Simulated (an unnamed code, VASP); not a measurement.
## Two plane-wave programs on HfSi2B4

```xyz
7
Lattice="0.0000 4.3395 4.3395 4.3395 0.0000 4.3395 4.3395 4.3395 0.0000" Properties=species:S:1:pos:R:3 pbc="T T T"
Hf    2.1697    2.1697    2.1697
Si    6.5092    6.5092    6.5092
Si    4.3395    4.3395    4.3395
B     5.4230    5.4230    5.4230
B     3.2559    3.2559    5.4230
B     3.2559    5.4230    3.2559
B     5.4230    3.2559    3.2559
```

Alike in both runs: functional PBE; k mesh 4 × 4 × 4; occupations gaussian, width 0.2 eV; no spin polarisation.

The unnamed code relaxed the structure, and its values are those at the end. VASP's run is a single point on that final structure, the one shown.

```csv
,VASP,unnamed code
version,VASP 6.6.1,unnamed code
potentials or method,"VASP PAW PBE potentials, release 64 (Hf_pv, Si, B)","scalar-relativistic, plane waves, PAW"
plane-wave cutoff (eV),500,420
valence electrons in the cell,30,46
```

The unnamed code gave:

| Quantity | Value |
| --- | --- |
| gap on the k mesh at the Fermi level (eV) | none |
| pressure (GPa) | 0.0 |

Estimate VASP's values.

gap on the k mesh at the Fermi level (eV): none; pressure (GPa): -0.1.

A gap of «none» marks a metal or a gap that the smearing closes. The functional is the same, so the differences come from potentials, cutoffs and numerics. VASP's potentials hold 30 valence electrons a cell and the unnamed code's 46, so a difference there can come from the potentials and not from the codes.

Neither program's run includes spin-orbit coupling.

How long it took:

- unnamed code: 36 s of wall time on 1 thread of an Intel Xeon Platinum 8259CL (Skylake/Cascade Lake), started by `dft run input.yaml --threads 1 --pin off --max-ram 2560MiB --backend cpu --events-out ev --progress --plain --runs-dir out`.

Each time is that of a single run on a host shared with other jobs, which can slow it. The unnamed code's time covers its whole relaxation, of 10 steps. The unnamed code was a development build. These times show the scale of the cost.
